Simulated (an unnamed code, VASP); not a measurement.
AgRh in VASP and in the unnamed code

```xyz
2
Lattice="2.7776 0.0000 0.0000 -1.3888 2.4055 0.0000 0.0000 0.0000 4.8086" Properties=species:S:1:pos:R:3 pbc="T T T"
Ag   -0.0691   -0.0115    2.4209
Rh    1.4279    0.7566   -0.0426
```

Change from the starting cell: atoms moved at random, drawn with an rms of 0.05 Å.

Alike in both runs: task single point; functional PBE; k mesh 11 × 11 × 6; occupations fermi-dirac, width 0.05 eV; no spin polarisation.

|  | VASP | unnamed code |
| --- | --- | --- |
| version | VASP 6.6.1 | unnamed code |
| potentials or method | VASP PAW PBE potentials, release 64 (Ag, Rh_pv), cutoff 520 eV | all-electron LAPW, scalar-relativistic |

VASP gave:

```
gap on the k mesh at the Fermi level (eV)                     : none
pressure (GPa)                                                : -2.0
traceless stress, the component that is largest in VASP (GPa) : -0.59
rms of the force components (eV/Å)                            : 0.250
```

Problem. Estimate the unnamed code's values.

Solution. gap on the k mesh at the Fermi level (eV): none; pressure (GPa): -1.9; traceless stress, the component that is largest in VASP (GPa): -0.59; rms of the force components (eV/Å): 0.251.

Atom by atom the forces differ by 0.001 eV/Å (rms over components). A gap of «none» marks a metal or a gap that the smearing closes. The unnamed code ran all-electron here, and VASP with PAW potentials.

Cost of the runs:

|  | VASP | unnamed code |
| --- | --- | --- |
| wall time | not given | 5.9 min |
| run on | 1 core | 1 thread |
| processor | AMD EPYC 7R13 (Zen 3) | Intel Xeon at 2.5 GHz (Skylake/Cascade Lake) |
| launch command | `mpirun -np 1 vasp_std > vasp.out` | `dft run input.yaml --threads 1 --pin off --max-ram 3072MiB --backend cpu --events-out ev --progress --plain --runs-dir out` |

Each run was timed once on a host shared with other jobs, which can slow it. A run may also have computed things that aren't shown. The unnamed code was a development build. These times show the scale of the cost.
